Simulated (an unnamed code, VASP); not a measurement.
**One calculation of Si, two programs**

File INCAR:

```
SYSTEM = Si
  PREC = Accurate
  ENCUT = 520
  EDIFF = 1E-6
  ISMEAR = -1
  SIGMA = 0.02
  LREAL = .FALSE.
  LASPH = .TRUE.
  NELM = 100
  ALGO = Normal
  ISIF = 2
  LWAVE = .FALSE.
  LCHARG = .TRUE.
  GGA = PE
  LELF = .TRUE.
  LVHAR = .TRUE.
  NBANDS = 11
```

File KPOINTS:

```
Automatic mesh
0
G
  8 8 8
  0 0 0
```

The input POSCAR:

```
Si
1.0
   -0.0506090239      2.7259522496      2.7259522496
    2.7259522496     -0.0506090239      2.7259522496
    2.7259522496      2.7259522496     -0.0506090239
Si
2
Direct
   -0.0011050607     -0.0011050607     -0.0011050607
    0.2511050607      0.2511050607      0.2511050607
```

Input for the unnamed code:

```yaml
crystal:
  lattice:
    - [-0.0506090239, 2.7259522496, 2.7259522496]
    - [2.7259522496, -0.0506090239, 2.7259522496]
    - [2.7259522496, 2.7259522496, -0.0506090239]
  atoms:
    - { symbol: Si, position: [-0.0011050607, -0.0011050607, -0.0011050607] }
    - { symbol: Si, position: [0.2511050607, 0.2511050607, 0.2511050607] }
kpoints:
  mp_grid: { grid: [8, 8, 8] }
  band_path:
    path:
      - [0.0, 0.0, 0.0]
      - [0.5, 0.0, 0.5]
      - [0.625, 0.25, 0.625]
      - [0.375, 0.375, 0.75]
      - [0.5, 0.5, 0.5]
      - [0.5, 0.25, 0.75]
      - [0.0, 0.427083, 0.427083]
    npoints: 1
hamiltonian:
  xc: pbe
scf:
  occupations: { method: fermi_dirac, width: 0.02 }
  n_extra_bands: 4
output:
  forces: true
  stress: true
  eigenvalues: true
```

Change from the starting cell: epitaxial_111 strain +2.0%.

Alike in both runs: task single point; functional PBE; k mesh 8 × 8 × 8; occupations fermi-dirac, width 0.02 eV; no spin polarisation.

```csv
,VASP,unnamed code
version,VASP 6.6.1,unnamed code
potentials or method,"VASP PAW PBE potentials, release 64 (Si)","plane waves, PAW"
plane-wave cutoff (eV),520,420
valence electrons in the cell,8,8
```

VASP gave:

- pressure (GPa): -1.6
- traceless stress, the component that is largest in VASP (GPa): 1.36
- rms of the force components (eV/Å): 0.008

Problem. What did the unnamed code give for the same quantities?

Solution. Pressure (GPa): -1.5; traceless stress, the component that is largest in VASP (GPa): 1.35; rms of the force components (eV/Å): 0.009.

Atom by atom the forces differ by 0.001 eV/Å (rms over components).

Cost of the runs:

|  | unnamed code | VASP |
| --- | --- | --- |
| wall time | 0.75 s | not given |
| run on | 2 threads | 1 core |
| processor | AMD EPYC 7R13 (Zen 3) | Intel Xeon Platinum 8124M (Skylake/Cascade Lake) |
| launch command | `dft run input.yaml --threads 2 --pin off --max-ram 20275MiB --backend cpu --events-out ev --progress --plain --runs-dir out` | `mpirun -np 1 vasp_std > vasp.out` |

Each run was timed once on a shared host, so it is rough. A time includes anything else that the run computed. The unnamed code was a development build. These times show the scale of the cost.
